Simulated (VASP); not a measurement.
# Si16C17 (a cell with a defect) in VASP: single point with PBE

Aim: the single point of Si16C17 (a cell with a defect) with PBE.

Program: VASP 6.6.1. These are calculated values, not measurements. Logs are shortened: lines on timing, memory, paths and dates and some standing lists are left out, and cuts for length are marked.

### Step 1. The cell of the first run

The cell holds a defect, 33 atoms: a = 6.184 Å, b = 6.184 Å, c = 10.149 Å, α = 90.00°, β = 90.00°, γ = 120.00°.

### Step 2. Single point, PBE

Contents of INCAR:

```
PREC = Accurate ; ENCUT = 520
EDIFF = 1E-6 ; ISMEAR = 0
SIGMA = 0.02 ; LREAL = Auto
LASPH = True ; NELM = 60
ALGO = Fast ; ISIF = 2
LWAVE = False ; LCHARG = False
GGA = PE ; NBANDS = 88
```

Contents of KPOINTS:

```
regular mesh
0
Gamma
  2 2 2
```

Contents of POSCAR:

```
Si16C17
1.0
    6.1838730322      0.0000000000      0.0000000000
   -3.0919365161      5.3553911397      0.0000000000
    0.0000000000      0.0000000000     10.1485845858
Si C
16 17
Direct
    0.1657109648      0.3341619600      0.2498649914
    0.1669854783      0.3326349007      0.7511911573
    0.1828916313      0.8375309820      0.2477020297
    0.1728727074      0.8355206713      0.7427361852
    0.6521541022      0.3219326012      0.2598463833
    0.6654051636      0.3310598524      0.7437767243
    0.6458142357      0.8564248400      0.2656255143
    0.6682783242      0.8327008959      0.7469656419
    0.3259800384      0.1625253837      0.4992461714
    0.3395857156      0.1687169016      0.9957915722
    0.3242013526      0.6625672911      0.5024899735
    0.3438190460      0.6697535075      0.9977225804
    0.8311324413      0.1670537178      0.5056967261
    0.8355639851      0.1681246013      0.9993304893
    0.8241144658      0.6647139130      0.4918906630
    0.8548267725      0.6681961983      0.9719395761
    0.1621279358      0.3311709553      0.4372458999
    0.1706099466      0.3347960874      0.9393054686
    0.1607272856      0.8291590444      0.4346782512
    0.1898729769      0.8427531962      0.9257121444
    0.6587009651      0.3221208227      0.4447545332
    0.6680505989      0.3294618365      0.9292686010
    0.6532920621      0.8396156103      0.4489029935
    0.6765713647      0.8342449475      0.9360352589
    0.3299159882      0.1650430336      0.1852251399
    0.3313180316      0.1671530569      0.6843590790
    0.3387226370      0.6669929249      0.1864449159
    0.3324450300      0.6623689862      0.6874702517
    0.8306175535      0.1723827403      0.1894967701
    0.8365321460      0.1672772309      0.6900617461
    0.7647793420      0.6568347499      0.2409301494
    0.8353040668      0.6668469038      0.6838013657
   -0.0924515198     -0.3544071666      0.1428661295
```

Potentials or basis: VASP PAW PBE potentials, release 64 (Si, C).

The run is started by

```bash
cat potpaw_PBE.64/Si/POTCAR potpaw_PBE.64/C/POTCAR > POTCAR
mpirun -np 1 vasp_std > vasp.out
```

OUTCAR:

```text
PREC = Accurate
   ENCUT = 520
   EDIFF = 1E-6
   ISMEAR = 0
   LREAL = Auto
   LASPH = True
   NELM = 60
   ISIF = 2
   GGA = PE

 ion  position               nearest neighbor table
   1  0.166  0.334  0.250-  27 1.90  29 1.90  17 1.90  25 1.90   5 3.05   3 3.06   9 3.09  14 3.10
                             7 3.10  11 3.11   7 3.11   3 3.13  12 3.13   5 3.14
   2  0.167  0.333  0.751-  30 1.88  28 1.88  26 1.89  18 1.91  10 3.07  13 3.07  14 3.08  11 3.08
                            12 3.09   6 3.09   8 3.09   4 3.09   4 3.09   8 3.10   6 3.10   9 3.11
   3  0.183  0.838  0.248-  33 1.85  27 1.86  25 1.87  19 1.90  31 2.25   7 2.81   5 2.95   1 3.06
                            12 3.09   9 3.09  11 3.09  10 3.11   1 3.13  15 3.14
   4  0.173  0.836  0.743-  20 1.86  28 1.87  26 1.87  32 1.90  16 2.88  11 2.99   9 3.03   6 3.06
                             8 3.07   2 3.09   2 3.09   8 3.11  10 3.13   6 3.13
   5  0.652  0.322  0.260-  31 1.84  21 1.88  25 1.88  29 1.90  33 2.18   7 2.86   3 2.95  15 2.99
                             9 2.99   1 3.05  13 3.07   1 3.14
   6  0.665  0.331  0.744-  30 1.87  22 1.88  26 1.89  32 1.90  16 2.94  13 2.99   4 3.06   9 3.08
                             2 3.09   8 3.09   8 3.09  10 3.10   2 3.10  15 3.12   4 3.13  14 3.15
   7  0.646  0.856  0.266-  31 1.74  27 1.84  23 1.86  29 1.87   3 2.81   5 2.86  13 2.96  11 2.96
                            15 3.03   1 3.10   1 3.11
   8  0.668  0.833  0.747-  30 1.88  32 1.89  28 1.90  24 1.92  16 2.96  13 3.03   4 3.07  12 3.08
                             2 3.09  11 3.09   6 3.09   6 3.09   2 3.10   4 3.11  15 3.12  14 3.13
   9  0.326  0.163  0.499-  21 1.87  26 1.88  17 1.89  19 1.90   5 2.99   4 3.03  13 3.07   6 3.08
                            11 3.09  15 3.09   3 3.09   1 3.09  15 3.09  11 3.10   2 3.11  13 3.11
  10  0.340  0.169  0.996-  18 1.88  22 1.88  20 1.89  25 1.92  16 3.06   2 3.07  14 3.07  12 3.09
                             6 3.10  12 3.10   3 3.11  14 3.12   4 3.13  16 3.15
  11  0.324  0.663  0.502-  23 1.85  28 1.88  17 1.89  19 1.90   7 2.96   4 2.99  13 3.06   2 3.08
                             9 3.09  15 3.09   8 3.09   3 3.09   9 3.10  15 3.10   1 3.11  13 3.13
  12  0.344  0.670  0.998-  24 1.89  18 1.89  20 1.90  27 1.92  16 3.03  14 3.06   8 3.08  10 3.09
                             2 3.09   3 3.09  10 3.10  14 3.12   1 3.13
  13  0.831  0.167  0.506-  23 1.85  21 1.86  30 1.87  17 1.90   7 2.96   6 2.99   8 3.03  11 3.06
                             5 3.07   2 3.07   9 3.07  15 3.09  15 3.10   9 3.11  11 3.13
  14  0.836  0.168  0.999-  18 1.89  22 1.90  24 1.90  29 1.93  16 3.05  12 3.06  10 3.07   2 3.08
                             1 3.10  10 3.12  12 3.12   8 3.13   6 3.15
  15  0.824  0.665  0.492-  19 1.89  21 1.90  23 1.90  32 1.95  31 2.57   5 2.99   7 3.03  11 3.09
                            13 3.09   9 3.09   9 3.09  11 3.10  13 3.10   8 3.12   6 3.12   3 3.14
  16  0.855  0.668  0.972-  33 1.78  20 1.86  22 1.87  24 1.88   4 2.88   6 2.94   8 2.96  12 3.03
                            14 3.05  10 3.06  10 3.15
  17  0.162  0.331  0.437-   9 1.89  11 1.89   1 1.90  13 1.90
  18  0.171  0.335  0.939-  10 1.88  12 1.89  14 1.89   2 1.91
  19  0.161  0.829  0.435-  15 1.89  11 1.90   3 1.90   9 1.90
  20  0.190  0.843  0.926-  16 1.86   4 1.86  10 1.89  12 1.90
  21  0.659  0.322  0.445-  13 1.86   9 1.87   5 1.88  15 1.90
  22  0.668  0.329  0.929-  16 1.87   6 1.88  10 1.88  14 1.90
  23  0.653  0.840  0.449-  11 1.85  13 1.85   7 1.86  15 1.90
  24  0.677  0.834  0.936-  16 1.88  12 1.89  14 1.90   8 1.92
  25  0.330  0.165  0.185-   3 1.87   5 1.88   1 1.90  10 1.92
  26  0.331  0.167  0.684-   4 1.87   9 1.88   6 1.89   2 1.89
  27  0.339  0.667  0.186-   7 1.84   3 1.86   1 1.90  12 1.92
  28  0.332  0.662  0.687-   4 1.87  11 1.88   2 1.88   8 1.90
  29  0.831  0.172  0.189-   7 1.87   1 1.90   5 1.90  14 1.93
  30  0.837  0.167  0.690-  13 1.87   6 1.87   2 1.88   8 1.88
  31  0.765  0.657  0.241-  33 1.36   7 1.74   5 1.84   3 2.25  15 2.57
  32  0.835  0.667  0.684-   8 1.89   6 1.90   4 1.90  15 1.95
  33  0.908  0.646  0.143-  31 1.36  16 1.78   3 1.85   5 2.18

  LATTYP: Found a hexagonal cell.
 ALAT       =     6.1838730322
 C/A-ratio  =     1.6411372829

  Lattice vectors:

 A1 = (   6.1838730322,   0.0000000000,   0.0000000000)
 A2 = (  -3.0919365161,   5.3553911397,   0.0000000000)
 A3 = (   0.0000000000,   0.0000000000,  10.1485845858)

Analysis of symmetry for initial positions (statically):
=====================================================================
 Subroutine PRICEL returns:
 Original cell was already a primitive cell.

 Routine SETGRP: Setting up the symmetry group for a
 hexagonal supercell.

 Subroutine GETGRP returns: Found  1 space group operations
 (whereof  1 operations were pure point group operations)
 out of a pool of 24 trial point group operations.

The static configuration has the point symmetry C_1 .

Analysis of symmetry for dynamics (positions and initial velocities):
=====================================================================
 Subroutine PRICEL returns:
 Original cell was already a primitive cell.

 Routine SETGRP: Setting up the symmetry group for a
 hexagonal supercell.
[... 118 lines left out ...]
 ===========================================

 Found      8 irreducible k-points:

 Following reciprocal coordinates:
            Coordinates               Weight
  0.000000  0.000000  0.000000      1.000000
  0.500000  0.000000  0.000000      1.000000
  0.000000  0.500000  0.000000      1.000000
  0.500000  0.500000  0.000000      1.000000
  0.000000  0.000000  0.500000      1.000000
  0.500000  0.000000  0.500000      1.000000
  0.000000  0.500000  0.500000      1.000000
  0.500000  0.500000  0.500000      1.000000
   k-points           NKPTS =      8   k-points in BZ     NKDIM =      8   number of bands    NBANDS=     88
   number of dos      NEDOS =    301   number of ions     NIONS =     33
   total plane-waves  NPLWV = 184320
   dimension x,y,z NGX =    48 NGY =   48 NGZ =   80
   dimension x,y,z NGXF=    96 NGYF=   96 NGZF=  160
   ions per type =              16  17
   NGX,Y,Z   is equivalent  to a cutoff of  12.90, 12.90, 13.10 a.u.
   NGXF,Y,Z  is equivalent  to a cutoff of  25.81, 25.81, 26.21 a.u.
 SYSTEM =  unknown system
   PREC   = accura    normal or accurate (medium, high low for compatibility)
   ISTART =      0    job   : 0-new  1-cont  2-samecut
   ICHARG =      2    charge: 1-file 2-atom 10-const
   ISPIN  =      1    spin polarized calculation?
   LNONCOLLINEAR =      F non collinear calculations
   LSORBIT =      F    spin-orbit coupling
   LASPH  =      T    aspherical Exc in radial PAW
   ENCUT  =  520.0 eV  38.22 Ry    6.18 a.u.  11.50 11.50 18.87*2*pi/ulx,y,z
   NELM   =     60;   NELMIN=  2; NELMDL= -5     # of ELM steps
   EDIFF  = 0.1E-05   stopping-criterion for ELM
   LREAL  =      T    real-space projection
   EDIFFG = 0.1E-04   stopping-criterion for IOM
   NSW    =      0    number of steps for IOM
   IBRION =     -1    ionic relax: 0-MD 1-quasi-New 2-CG
   NFREE  =      0    steps in history (QN), initial steepest desc. (CG)
   ISIF   =      2    stress and relaxation
   ISYM   =      2    0-nonsym 1-usesym 2-fastsym
   POTIM  = 0.5000    time-step for ionic-motion
   TEBEG  =    0.0;   TEEND  =   0.0 temperature during run
   PSTRESS=    0.0 pullay stress
   NELECT =     132.0000    total number of electrons
   NUPDOWN=      -1.0000    fix difference up-down
   EMIN   =  10.00;   EMAX   =-10.00  energy-range for DOS
   EFERMI =   0.00;   METHOD = LEGACY
   ISMEAR =     0;   SIGMA  =   0.02  broadening in eV -4-tet -1-fermi 0-gaus
   EFERMI_NEDOS =   21; number of points for ismear=-14 and -15
   IALGO  =     68    algorithm
   IMIX   =      4    mixing-type and parameters
     AMIX     =   0.40;   BMIX     =  1.00
     AMIX_MAG =   1.60;   BMIX_MAG =  1.00
  volume/ion in A,a.u.               =      10.18        68.73
  Fermi-wavevector in a.u.,A,eV,Ry     =   1.198893  2.265579 19.556256  1.437344
  Thomas-Fermi vector in A             =   2.334770
   LORBIT       =      0    0 simple, 1 ext, 2 COOP (PROOUT), +10 PAW based schemes
   GGA     = PE    functional components
   LHFCALC =     F    Hartree Fock is set to
   AEXX    =    0.0000 exact exchange contribution
   IVDW    =     0    specifies the selected vdW correction
   LEPSILON=     F    determine dielectric tensor
   LRPA    =     F    only Hartree local field effects (RPA)
 non-spin polarized calculation
 RMM-DIIS sequential band-by-band and
 Gauss-broadening in eV      SIGMA  =   0.02
  energy-cutoff  :      520.00
  volume of cell :      336.09
 maximum number of plane-waves:      9074
 NGX is ok and might be reduce to    48

 number of electron     132.0000001 magnetization

 Free energy of the ion-electron system (eV)
  ---------------------------------------------------
  ext. energy  EPLUGINS =         0.00000000
  ---------------------------------------------------
  free energy    TOTEN  =      -242.66164882 eV

  energy without entropy =     -242.65885509  energy(sigma->0) =     -242.66025195

 E-fermi :   9.5867     XC(G=0): -11.3797

 val. band max:        9.5847739843   @ k =   0.5000   0.0000   0.5000
 cond. band min:       9.5887131264   @ k =   0.5000   0.5000   0.0000
 fundamental gap:      0.0039391421
 Fermi energy:         9.5867435472

 k-point     1 :       0.0000    0.0000    0.0000
  band No.  band energies     occupation
      1      -7.9014      2.00000
      2      -6.7596      2.00000
      3      -6.1486      2.00000
      4      -5.3100      2.00000
      5      -4.1108      2.00000
      6      -4.0720      2.00000
[... 637 lines left out ...]
     77      13.5259      0.00000
     78      13.6031      0.00000
 [bands above 78 left out]

------------------------ aborting loop because EDIFF is reached ----------------------------------------

  FORCE on cell =-STRESS in cart. coord.  units (eV):
  Direction    XX          YY          ZZ          XY          YZ          ZX
  --------------------------------------------------------------------------------------
  -------------------------------------------------------------------------------------
  Total       19.4801355     12.0429002     16.1291551     -1.3533590     -1.4038589     -5.5625027
  in kB       92.8635580     57.4095886     76.8891333     -6.4515843     -6.6923219    -26.5169507
  external PRESSURE =      75.7207600 kB  Pullay stress =       0.0000000 kB

 VOLUME and BASIS-vectors are now :
 -----------------------------------------------------------------------------
  energy-cutoff  :      520.00
  volume of cell :      336.09
      direct lattice vectors                 reciprocal lattice vectors
     6.183873032  0.000000000  0.000000000     0.161710953  0.093363862  0.000000000
    -3.091936516  5.355391140  0.000000000     0.000000000  0.186727724  0.000000000
     0.000000000  0.000000000 10.148584586     0.000000000  0.000000000  0.098535908

 POSITION                                       TOTAL-FORCE (eV/Angst)
 -----------------------------------------------------------------------------------
     -0.00847      1.78957      2.53578        -0.001623      0.005682      0.005353
      0.00413      1.78139      7.62353        -0.008299      0.002298     -0.004774
     -1.45861      4.48531      2.51383        -0.007187     -0.004212     -0.008990
     -1.51435      4.47454      7.53772        -0.003674     -0.002788      0.005351
      3.03744      1.72408      2.63707        -0.008749     -0.008868      0.006903
      3.09117      1.77296      7.54828         0.008427     -0.001974     -0.005651
[... 25 lines left out ...]
      3.10357      3.57123      6.93962         0.000962     -0.002351      0.004702
      3.61603      3.45740      1.44989         0.042844      0.054486     -0.071748
 -----------------------------------------------------------------------------------
    total drift:                               -0.006941      0.009770      0.016790

  FREE ENERGIE OF THE ION-ELECTRON SYSTEM (eV)
  ---------------------------------------------------
  free  energy   TOTEN  =      -242.6616488160 eV

  energy  without entropy=     -242.6588550852  energy(sigma->0) =     -242.66025195
```

Run time: 8.3 min. Hardware: 1 thread of Oxide Virtual Turin-like, shared host; peak memory 0.46 GiB.

What came out:

```yaml
Free_energy: -242.6616 eV
Pressure: 7.6 GPa
Largest_force: 0.100 eV/Å
Band_gap_on_the_k_mesh: zero (bands 66 and 67 overlap by 0.58 eV)
```

Forces on the atoms (eV/Å):
```
Si  -0.002  0.006  0.005
Si  -0.008  0.002 -0.005
Si  -0.007 -0.004 -0.009
Si  -0.004 -0.003  0.005
Si  -0.009 -0.009  0.007
Si   0.008 -0.002 -0.006
Si   0.014 -0.038  0.004
Si  -0.002  0.007 -0.008
Si   0.007  0.011 -0.001
Si  -0.001 -0.004 -0.002
Si   0.018  0.000 -0.005
Si  -0.004  0.003  0.006
Si  -0.003 -0.008  0.000
Si  -0.002  0.001  0.003
Si  -0.014 -0.002 -0.005
Si   0.011 -0.011  0.019
C    0.004  0.004 -0.005
C   -0.003 -0.004 -0.001
C    0.010  0.010 -0.003
C   -0.004 -0.004 -0.001
C    0.005  0.002  0.001
C   -0.006  0.016  0.005
C   -0.002 -0.004 -0.010
C    0.002 -0.012  0.000
C    0.010  0.004  0.008
C    0.003 -0.001  0.007
C   -0.017  0.000  0.001
C   -0.002  0.001 -0.002
C    0.006 -0.001 -0.010
C   -0.006  0.002 -0.003
C   -0.046 -0.014  0.072
C    0.001 -0.002  0.005
C    0.043  0.054 -0.072
```

Stress tensor (GPa, compression positive):
```
 9.29 -0.65 -2.65
-0.65  5.74 -0.67
-2.65 -0.67  7.69
```

Caveat: the k points lie up to 0.59 Å⁻¹ apart, too coarse for converged energies and pressures of a metal.
